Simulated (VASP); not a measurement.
# SiO2 in VASP: single point with PBE

Aim: the single point of SiO2 with PBE.

Program: VASP 6.6.1. These are calculated values, not measurements. Logs are shortened: lines on timing, memory, paths and dates and some standing lists are left out, and cuts for length are marked.

### Step 1. The cell of the first run

The cell holds a wire or tube with vacuum around it, 36 atoms: a = 19.100 Å, b = 19.400 Å, c = 2.591 Å, α = 90.00°, β = 90.00°, γ = 90.00°.

### Step 2. Single point, PBE

INCAR

```
PREC = Accurate ; ENCUT = 520
EDIFF = 1E-7 ; ISMEAR = 0
SIGMA = 0.05 ; LREAL = Auto
LASPH = True ; NELM = 80
ALGO = Normal ; ISIF = 2
LWAVE = False ; LCHARG = False
GGA = PE ; NBANDS = 120
KPAR = 4
```

KPOINTS

```
Automatic mesh
0
Gamma
  1 1 17
```

POSCAR

```
SiO2
1.0
   19.1000000000      0.0000000000      0.0000000000
    0.0000000000     19.4000000000      0.0000000000
    0.0000000000      0.0000000000      2.5911923229
Si O
12 24
Direct
    0.7728787536      0.5683805446      0.5000000000
    0.7015875841      0.6935344195      1.0000000000
    0.5762882494      0.7668442903      0.5000000000
    0.4305447186      0.7686454782      0.0000000000
    0.3034120034      0.6984748711      0.5000000000
    0.2289388848      0.5751163796      1.0000000000
    0.2271212464      0.4316194554      0.5000000000
    0.2984124159      0.3064655805      0.0000000000
    0.4237117506      0.2331557097      0.5000000000
    0.5694552814      0.2313545218      0.0000000000
    0.6965879966      0.3015251289      0.5000000000
    0.7710611152      0.4248836204      1.0000000000
    0.8193617028      0.5983313260      1.0000000000
    0.7266460357      0.7423476286      0.5000000000
    0.5731973248      0.8214540162      1.0000000000
    0.4001329018      0.8144156699      0.5000000000
    0.2538352911      0.7231521039      1.0000000000
    0.1734715659      0.5720760802      0.5000000000
    0.1806382972      0.4016686740      1.0000000000
    0.2733539643      0.2576523714      0.5000000000
    0.4268026752      0.1785459838      0.0000000000
    0.5998670982      0.1855843301      0.5000000000
    0.7461647089      0.2768478961      1.0000000000
    0.8265284341      0.4279239198      0.5000000000
    0.7393632364      0.5089427276      0.0000000000
    0.7027256301      0.6255599241      0.5000000000
    0.6117973238      0.7085399351      1.0000000000
    0.4909088675      0.7356347938      0.5000000000
    0.3724539752      0.6995875135      1.0000000000
    0.2881598799      0.6100744547      0.5000000000
    0.2606367636      0.4910572724      1.0000000000
    0.2972743699      0.3744400759      0.5000000000
    0.3882026762      0.2914600649      1.0000000000
    0.5090911325      0.2643652062      0.5000000000
    0.6275460248      0.3004124865      0.0000000000
    0.7118401201      0.3899255453      0.5000000000
```

Potentials or basis: VASP PAW PBE potentials, release 64 (Si, O).

Run with:

```console
$ cat potpaw_PBE.64/Si/POTCAR potpaw_PBE.64/O/POTCAR > POTCAR
$ mpirun -np 4 vasp_std > vasp.out
```

OUTCAR:

```text
PREC = Accurate
   ENCUT = 520
   EDIFF = 1E-7
   ISMEAR = 0
   LREAL = Auto
   LASPH = True
   NELM = 80
   ISIF = 2
   GGA = PE

 ion  position               nearest neighbor table
   1  0.773  0.568  0.500-  13 1.67  13 1.67  26 1.74  25 1.85  25 1.85   2 3.07   2 3.07  12 3.07
                            12 3.07
   2  0.702  0.694  0.000-  14 1.67  14 1.67  27 1.74  26 1.85  26 1.85   1 3.07   1 3.07   3 3.07
                             3 3.07
   3  0.576  0.767  0.500-  15 1.67  15 1.67  28 1.74  27 1.85  27 1.85   2 3.07   2 3.07   4 3.07
                             4 3.07
   4  0.431  0.769  0.000-  16 1.67  16 1.67  29 1.74  28 1.85  28 1.85   5 3.07   5 3.07   3 3.07
                             3 3.07
   5  0.303  0.698  0.500-  17 1.67  17 1.67  30 1.74  29 1.85  29 1.85   4 3.07   4 3.07   6 3.07
                             6 3.07
   6  0.229  0.575  0.000-  18 1.67  18 1.67  31 1.74  30 1.85  30 1.85   5 3.07   5 3.07   7 3.07
                             7 3.07
   7  0.227  0.432  0.500-  19 1.67  19 1.67  32 1.74  31 1.85  31 1.85   8 3.07   8 3.07   6 3.07
                             6 3.07
   8  0.298  0.306  0.000-  20 1.67  20 1.67  33 1.74  32 1.85  32 1.85   7 3.07   7 3.07   9 3.07
                             9 3.07
   9  0.424  0.233  0.500-  21 1.67  21 1.67  34 1.74  33 1.85  33 1.85   8 3.07   8 3.07  10 3.07
                            10 3.07
  10  0.569  0.231  0.000-  22 1.67  22 1.67  35 1.74  34 1.85  34 1.85  11 3.07  11 3.07   9 3.07
                             9 3.07
  11  0.697  0.302  0.500-  23 1.67  23 1.67  36 1.74  35 1.85  35 1.85  10 3.07  10 3.07  12 3.07
                            12 3.07
[... 9 lines left out ...]
  20  0.273  0.258  0.500-   8 1.67   8 1.67
  21  0.427  0.179  0.000-   9 1.67   9 1.67
  22  0.600  0.186  0.500-  10 1.67  10 1.67
  23  0.746  0.277  0.000-  11 1.67  11 1.67
  24  0.827  0.428  0.500-  12 1.67  12 1.67
  25  0.739  0.509  0.000-  12 1.74   1 1.85   1 1.85
  26  0.703  0.626  0.500-   1 1.74   2 1.85   2 1.85
  27  0.612  0.709  0.000-   2 1.74   3 1.85   3 1.85
  28  0.491  0.736  0.500-   3 1.74   4 1.85   4 1.85
  29  0.372  0.700  0.000-   4 1.74   5 1.85   5 1.85
  30  0.288  0.610  0.500-   5 1.74   6 1.85   6 1.85
  31  0.261  0.491  0.000-   6 1.74   7 1.85   7 1.85
  32  0.297  0.374  0.500-   7 1.74   8 1.85   8 1.85
  33  0.388  0.291  0.000-   8 1.74   9 1.85   9 1.85
  34  0.509  0.264  0.500-   9 1.74  10 1.85  10 1.85
  35  0.628  0.300  0.000-  10 1.74  11 1.85  11 1.85
  36  0.712  0.390  0.500-  11 1.74  12 1.85  12 1.85

  LATTYP: Found a simple orthorhombic cell.
 ALAT       =     2.5911923229
 B/A-ratio  =     7.3711240309
 C/A-ratio  =     7.4869008481

  Lattice vectors:

 A1 = (   0.0000000000,   0.0000000000,   2.5911923229)
 A2 = (  19.1000000000,   0.0000000000,   0.0000000000)
 A3 = (   0.0000000000,  19.4000000000,   0.0000000000)

Analysis of symmetry for initial positions (statically):
=====================================================================
 Subroutine PRICEL returns:
 Original cell was already a primitive cell.

 Routine SETGRP: Setting up the symmetry group for a
 simple orthorhombic supercell.

 Subroutine GETGRP returns: Found  4 space group operations
 (whereof  4 operations were pure point group operations)
 out of a pool of  8 trial point group operations.

The static configuration has the point symmetry C_2h.

Analysis of symmetry for dynamics (positions and initial velocities):
=====================================================================
 Subroutine PRICEL returns:
 Original cell was already a primitive cell.

 Routine SETGRP: Setting up the symmetry group for a
 simple orthorhombic supercell.

 Subroutine GETGRP returns: Found  4 space group operations
 (whereof  4 operations were pure point group operations)
 out of a pool of  8 trial point group operations.

The dynamic configuration has the point symmetry C_2h.

 Subroutine INISYM returns: Found  4 space group operations
 (whereof  4 operations are pure point group operations),
 and found     1 'primitive' translations

----------------------------------------------------------------------------------------

                                     Primitive cell

  volume of cell :     960.1404

  direct lattice vectors                    reciprocal lattice vectors
    19.100000000  0.000000000  0.000000000     0.052356021  0.000000000  0.000000000
     0.000000000 19.400000000  0.000000000     0.000000000  0.051546392  0.000000000
     0.000000000  0.000000000  2.591192323     0.000000000  0.000000000  0.385922724

  length of vectors
    19.100000000 19.400000000  2.591192323     0.052356021  0.051546392  0.385922724

  position of ions in fractional coordinates (direct lattice)
     0.772878754  0.568380545  0.500000000
     0.701587584  0.693534419  0.000000000
     0.576288249  0.766844290  0.500000000
     0.430544719  0.768645478  0.000000000
     0.303412003  0.698474871  0.500000000
     0.228938885  0.575116380  0.000000000
[... 28 lines left out ...]
     0.627546025  0.300412487  0.000000000
     0.711840120  0.389925545  0.500000000

  ion indices of the primitive-cell ions
   primitive index   ion index
                 1           1
                 2           2
                 3           3
                 4           4
                 5           5
                 6           6
[... 28 lines left out ...]
                35          35
                36          36

----------------------------------------------------------------------------------------

 KPOINTS: Automatic mesh

Automatic generation of k-mesh.
 Grid dimensions read from file:
 generate k-points for:    1    1   17

 Generating k-lattice:

  Cartesian coordinates                     Fractional coordinates (reciprocal lattice)
     0.052356021  0.000000000  0.000000000     1.000000000  0.000000000  0.000000000
     0.000000000  0.051546392  0.000000000     0.000000000  1.000000000  0.000000000
     0.000000000  0.000000000  0.022701337     0.000000000  0.000000000  0.058823529

  Length of vectors
     0.052356021  0.051546392  0.022701337

  Shift w.r.t. Gamma in fractional coordinates (k-lattice)
     0.000000000  0.000000000  0.000000000

 Subroutine IBZKPT returns following result:
 ===========================================

 Found      9 irreducible k-points:

 Following reciprocal coordinates:
            Coordinates               Weight
  0.000000  0.000000  0.000000      1.000000
  0.000000  0.000000  0.058824      2.000000
  0.000000  0.000000  0.117647      2.000000
  0.000000  0.000000  0.176471      2.000000
  0.000000  0.000000  0.235294      2.000000
  0.000000  0.000000  0.294118      2.000000
  0.000000  0.000000  0.352941      2.000000
  0.000000  0.000000  0.411765      2.000000
  0.000000  0.000000  0.470588      2.000000
   k-points           NKPTS =      9   k-points in BZ     NKDIM =      9   number of bands    NBANDS=    120
   number of dos      NEDOS =    301   number of ions     NIONS =     36
   total plane-waves  NPLWV = 414720
   dimension x,y,z NGX =   144 NGY =  144 NGZ =   20
   dimension x,y,z NGXF=   288 NGYF=  288 NGZF=   40
   ions per type =              12  24
   NGX,Y,Z   is equivalent  to a cutoff of  12.53, 12.34, 12.83 a.u.
   NGXF,Y,Z  is equivalent  to a cutoff of  25.07, 24.68, 25.66 a.u.
 SYSTEM =  unknown system
   PREC   = accura    normal or accurate (medium, high low for compatibility)
   ISTART =      0    job   : 0-new  1-cont  2-samecut
   ICHARG =      2    charge: 1-file 2-atom 10-const
   ISPIN  =      1    spin polarized calculation?
   LNONCOLLINEAR =      F non collinear calculations
   LSORBIT =      F    spin-orbit coupling
   LASPH  =      T    aspherical Exc in radial PAW
   ENCUT  =  520.0 eV  38.22 Ry    6.18 a.u.  35.51 36.07  4.82*2*pi/ulx,y,z
   NELM   =     80;   NELMIN=  2; NELMDL= -5     # of ELM steps
   EDIFF  = 0.1E-06   stopping-criterion for ELM
   LREAL  =      T    real-space projection
   EDIFFG = 0.1E-05   stopping-criterion for IOM
   NSW    =      0    number of steps for IOM
   IBRION =     -1    ionic relax: 0-MD 1-quasi-New 2-CG
   NFREE  =      0    steps in history (QN), initial steepest desc. (CG)
   ISIF   =      2    stress and relaxation
   ISYM   =      2    0-nonsym 1-usesym 2-fastsym
   POTIM  = 0.5000    time-step for ionic-motion
   TEBEG  =    0.0;   TEEND  =   0.0 temperature during run
   PSTRESS=    0.0 pullay stress
   NELECT =     192.0000    total number of electrons
   NUPDOWN=      -1.0000    fix difference up-down
   EMIN   =  10.00;   EMAX   =-10.00  energy-range for DOS
   EFERMI =   0.00;   METHOD = LEGACY
   ISMEAR =     0;   SIGMA  =   0.05  broadening in eV -4-tet -1-fermi 0-gaus
   EFERMI_NEDOS =   21; number of points for ismear=-14 and -15
   IALGO  =     38    algorithm
   IMIX   =      4    mixing-type and parameters
     AMIX     =   0.40;   BMIX     =  1.00
     AMIX_MAG =   1.60;   BMIX_MAG =  1.00
  volume/ion in A,a.u.               =      26.67       179.98
  Fermi-wavevector in a.u.,A,eV,Ry     =   0.957334  1.809100 12.469592  0.916489
  Thomas-Fermi vector in A             =   2.086343
   LORBIT       =      0    0 simple, 1 ext, 2 COOP (PROOUT), +10 PAW based schemes
   GGA     = PE    functional components
   LHFCALC =     F    Hartree Fock is set to
   AEXX    =    0.0000 exact exchange contribution
   IVDW    =     0    specifies the selected vdW correction
   LEPSILON=     F    determine dielectric tensor
   LRPA    =     F    only Hartree local field effects (RPA)
 non-spin polarized calculation
 Gauss-broadening in eV      SIGMA  =   0.05
  energy-cutoff  :      520.00
  volume of cell :      960.14
 maximum number of plane-waves:     25946
 NGX is ok and might be reduce to   144

 number of electron     192.0000032 magnetization

 Free energy of the ion-electron system (eV)
  ---------------------------------------------------
  ext. energy  EPLUGINS =         0.00000000
  ---------------------------------------------------
  free energy    TOTEN  =      -269.43357760 eV

  energy without entropy =     -269.43357760  energy(sigma->0) =     -269.43357760

 E-fermi :  -4.0544     XC(G=0):  -4.8032

 val. band max:       -4.3237347502   @ k =   0.0000   0.0000   0.4706
 cond. band min:       0.7695134732   @ k =   0.0000   0.0000   0.0000
 fundamental gap:      5.0932482235
 Fermi energy:        -4.0544275192

 k-point     1 :       0.0000    0.0000    0.0000
  band No.  band energies     occupation
      1     -24.8886      2.00000
      2     -24.7998      2.00000
      3     -24.7996      2.00000
      4     -24.5412      2.00000
      5     -24.5411      2.00000
      6     -24.1377      2.00000
[... 988 lines left out ...]
    107       2.6337      0.00000
    108       2.6836      0.00000
 [bands above 108 left out]

------------------------ aborting loop because EDIFF is reached ----------------------------------------

  FORCE on cell =-STRESS in cart. coord.  units (eV):
  Direction    XX          YY          ZZ          XY          YZ          ZX
  --------------------------------------------------------------------------------------
  -------------------------------------------------------------------------------------
  Total        0.3975319      0.3430153      2.4042146     -0.0028259      0.0000000      0.0000000
  in kB        0.6633577      0.5723864      4.0118905     -0.0047155      0.0000000      0.0000000
  external PRESSURE =       1.7492115 kB  Pullay stress =       0.0000000 kB

 VOLUME and BASIS-vectors are now :
 -----------------------------------------------------------------------------
  energy-cutoff  :      520.00
  volume of cell :      960.14
      direct lattice vectors                 reciprocal lattice vectors
    19.100000000  0.000000000  0.000000000     0.052356021  0.000000000  0.000000000
     0.000000000 19.400000000  0.000000000     0.000000000  0.051546392  0.000000000
     0.000000000  0.000000000  2.591192323     0.000000000  0.000000000  0.385922724

 POSITION                                       TOTAL-FORCE (eV/Angst)
 -----------------------------------------------------------------------------------
     14.76198     11.02658      1.29560        -0.028527     -0.032499      0.000000
     13.40032     13.45457      0.00000        -0.005356     -0.042542      0.000000
     11.00711     14.87678      1.29560         0.016638     -0.042746      0.000000
      8.22340     14.91172      0.00000         0.034391     -0.023117      0.000000
      5.79517     13.55041      1.29560         0.042129     -0.006620     -0.000000
      4.37273     11.15726      0.00000         0.044672      0.017375      0.000000
[... 28 lines left out ...]
     11.98613      5.82800      0.00000         0.013494      0.007704      0.000000
     13.59615      7.56456      1.29560         0.009374      0.017244      0.000000
 -----------------------------------------------------------------------------------
    total drift:                               -0.000000      0.000000      0.000000

  FREE ENERGIE OF THE ION-ELECTRON SYSTEM (eV)
  ---------------------------------------------------
  free  energy   TOTEN  =      -269.4335776046 eV

  energy  without entropy=     -269.4335776046  energy(sigma->0) =     -269.43357760
```

Run time: 15 min. Hardware: 4 MPI ranks of Intel Xeon Platinum 8259CL at 2.50GHz (Skylake/Cascade Lake), shared host; peak memory 1.2 GiB.

Results:

```
Free energy            : -269.4336 eV
Largest force          : 0.057 eV/Å
Band gap on the k mesh : 5.09 eV (least direct gap 5.33 eV)
```

Forces in eV/Å, atoms in the order of the input:
```
Si  -0.029 -0.032  0.000
Si  -0.005 -0.043  0.000
Si   0.017 -0.043  0.000
Si   0.034 -0.023  0.000
Si   0.042 -0.007  0.000
Si   0.045  0.017  0.000
Si   0.029  0.032  0.000
Si   0.005  0.043  0.000
Si  -0.017  0.043  0.000
Si  -0.034  0.023  0.000
Si  -0.042  0.007  0.000
Si  -0.045 -0.017  0.000
O    0.045  0.028  0.000
O    0.026  0.045  0.000
O   -0.002  0.057  0.000
O   -0.030  0.049  0.000
O   -0.048  0.031  0.000
O   -0.055 -0.002  0.000
O   -0.045 -0.028  0.000
O   -0.026 -0.045  0.000
O    0.002 -0.057  0.000
O    0.030 -0.049  0.000
O    0.048 -0.031  0.000
O    0.055  0.002  0.000
O    0.004  0.015  0.000
O   -0.005  0.013  0.000
O   -0.006  0.009  0.000
O   -0.011  0.000  0.000
O   -0.013 -0.008  0.000
O   -0.009 -0.017  0.000
O   -0.004 -0.015  0.000
O    0.005 -0.013  0.000
O    0.006 -0.009  0.000
O    0.011  0.000  0.000
O    0.013  0.008  0.000
O    0.009  0.017  0.000
```
